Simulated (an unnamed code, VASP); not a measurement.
## InAs: VASP beside the unnamed code

```
In As
1.0
     0.07636    3.05459    3.05459
     3.05459    0.07636    3.05459
     3.13096    3.13096    0.00000
In As
1 1
Direct
  0.00418 0.00418 0.99582
  0.24582 0.24582 0.25418
```

Change from the starting cell: shear_xy strain +5.0%.

Alike in both runs: task single point; functional PBE; k mesh 8 × 8 × 8; occupations fermi-dirac, width 0.02 eV; no spin polarisation.

|  | VASP | unnamed code |
| --- | --- | --- |
| version | VASP 6.6.1 | unnamed code |
| potentials or method | VASP PAW PBE potentials, release 64 (In_d, As) | plane waves, PAW |
| plane-wave cutoff (eV) | 520 | 420 |
| valence electrons in the cell | 18 | 28 |

VASP gave:

| Quantity | Value |
| --- | --- |
| pressure (GPa) | 2.1 |
| traceless stress, the component that is largest in VASP (GPa) | -1.75 |
| rms of the force components (eV/Å) | 0.009 |

**Question.** Which values does the unnamed code return?

**Answer.** Pressure (GPa): 2.0; traceless stress, the component that is largest in VASP (GPa): -1.74; rms of the force components (eV/Å): 0.009.

Atom by atom the forces differ by 0.001 eV/Å (rms over components). The functional is the same, so the differences come from potentials, cutoffs and numerics. VASP's potentials hold 18 valence electrons a cell and the unnamed code's 28, so a difference there can come from the potentials and not from the codes.
